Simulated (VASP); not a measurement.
# HfB: single point with PBE

Crystal: HfB.

```xyz
2
Lattice="0.0000 2.3100 2.3100 2.3100 0.0000 2.3100 2.3100 2.3100 0.0000" Properties=species:S:1:pos:R:3 pbc="T T T"
Hf    2.3447    2.3447    2.3100
B     0.0000    0.0000    0.0000
```

| Property | Result |
| --- | --- |
| Program | VASP 6.6.1 |
| Task | single point |
| Functional | PBE |
| Potentials or basis | VASP PAW PBE potentials, release 64 (Hf_pv, B) |
| Cutoff | 520 eV |
| k mesh | 6 × 6 × 6 |
| Occupations | fermi-dirac, width 0.1 eV |
| Spin | no spin polarisation |
| Dipole correction | no |
| Further INCAR settings | ALGO = Normal; EDIFF = 1e-06; NBANDS = 14 |

```
Pressure      : 31.1 GPa
Largest force : 0.592 eV/Å
```

Forces on the atoms (eV/Å):
```
Hf  -0.419 -0.419  0.000
B    0.419  0.419  0.000
```

Stress tensor (GPa, compression positive):
```
31.19 -0.16  0.00
-0.16 31.19  0.00
 0.00  0.00 30.78
```

Levels at points of the mesh, in eV from the Fermi level:
```
           k point  band 5  band 6  band 7  band 8  band 9  band 10
(0.00, 0.00, 0.00)    2.27    2.27    2.32    3.83    4.02     4.14
(0.50, 0.00, 0.00)   -3.94   -1.24   -1.24    6.65    6.66     7.71
(0.00, 0.00, 0.50)   -3.93   -1.25   -1.25    6.66    6.66     7.72
(0.50, 0.50, 0.00)   -1.01   -0.78    2.48    2.54    6.39     8.03
(0.00, 0.50, 0.50)   -0.99   -0.78    2.49    2.52    6.38     8.03
```

Wall time 7.5 s on 1 thread of Intel Xeon 6975P-C, with other jobs on the host, peak memory 0.14 GiB.

Caveat: the k points lie up to 0.39 Å⁻¹ apart; spin-orbit coupling is left out, which moves the levels of the heavy elements.
